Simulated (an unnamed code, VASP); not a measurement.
Zr in VASP and in the unnamed code

Contents of POSCAR:

```
Zr
1.0
    5.0328000000      0.0000000000      0.0000000000
   -2.5164000000      4.3585326500      0.0000000000
    0.0000000000      0.0000000000      3.1324000000
Zr
3
Direct
    0.6666666700      0.3333333300      0.5000000000
    0.3333333300      0.6666666700      0.5000000000
    0.0000000000      0.0000000000      0.0000000000
```

File INCAR.step1:

```
ALGO = Normal ; EDIFF = 1E-5
ENCUT = 550 ; GGA = PE
GGA_COMPAT = False ; ISMEAR = 0
LASPH = True ; LCHARG = False
LREAL = False ; LWAVE = True
NBANDS = 25 ; NELM = 120
PREC = Accurate ; SIGMA = 0.1
```

Contents of INCAR.step2:

```
ALGO = Normal ; BPARAM = 11.95
CPARAM = 0.0093 ; EDIFF = 1E-6
ENCUT = 550 ; GGA_COMPAT = False
ISIF = 2 ; ISMEAR = 0
ISTART = 1 ; IVDW_NL = 2
LASPH = True ; LCHARG = True
LELF = True ; LMIXTAU = True
LREAL = False ; LUSE_VDW = True
LVHAR = True ; LWAVE = False
METAGGA = R2SCAN ; NBANDS = 25
NELM = 120 ; PREC = Accurate
SIGMA = 0.1
```

File KPOINTS:

```
k-points
0
Gamma
  6 6 6
```

Input for the unnamed code:

```yaml
crystal:
  lattice:
    - [5.0328, 0.0, 0.0]
    - [-2.5164, 4.35853265, 0.0]
    - [0.0, 0.0, 3.1324]
  atoms:
    - { symbol: Zr, position: [0.66666667, 0.33333333, 0.5] }
    - { symbol: Zr, position: [0.33333333, 0.66666667, 0.5] }
    - { symbol: Zr, position: [0.0, 0.0, 0.0] }
basis:
  ecutwfc: 500
kpoints:
  mp_grid: { grid: [6, 6, 6] }
hamiltonian:
  xc: r2scan
  dispersion: rvv10
scf:
  occupations: { method: gaussian, width: 0.1 }
output:
  forces: true
  stress: true
  eigenvalues: true
```

Alike in both runs: task single point; functional r2SCAN; dispersion rVV10; k mesh 6 × 6 × 6; occupations gaussian, width 0.1 eV; no spin polarisation.

```csv
,VASP,unnamed code
version,VASP 6.6.1,unnamed code
potentials or method,"VASP PAW PBE potentials, release 64 (Zr_sv)","scalar-relativistic, plane waves, PAW"
plane-wave cutoff (eV),550,500
valence electrons in the cell,36,36
```

|  | VASP | unnamed code | unnamed code less VASP |
| --- | --- | --- | --- |
| gap on the k mesh at the Fermi level (eV) | none | none | - |
| pressure (GPa) | 0.1 | 0.0 | -0.17 |
| traceless stress, the component that is largest in VASP (GPa) | 1.17 | 1.21 | +0.035 |

VASP's potentials were made for PBE, not for r2SCAN. A gap of «none» marks a metal or a gap that the smearing closes.

Time and hardware:

|  | VASP | unnamed code |
| --- | --- | --- |
| wall time | not given | 6.3 s |
| run on | 1 core | 2 threads |
| processor | virtual AMD Turin | Intel Xeon Platinum 8223CL (Skylake/Cascade Lake) |
| launch command | `mpirun -np 1 vasp_std > vasp.out` | `dft run input.yaml --threads 2 --pin off --max-ram 5120MiB --backend cpu --events-out ev --progress --plain --runs-dir out` |

Each run was timed once on a host shared with other jobs, which can slow it. A time includes anything else that the run computed. The unnamed code was a development build.
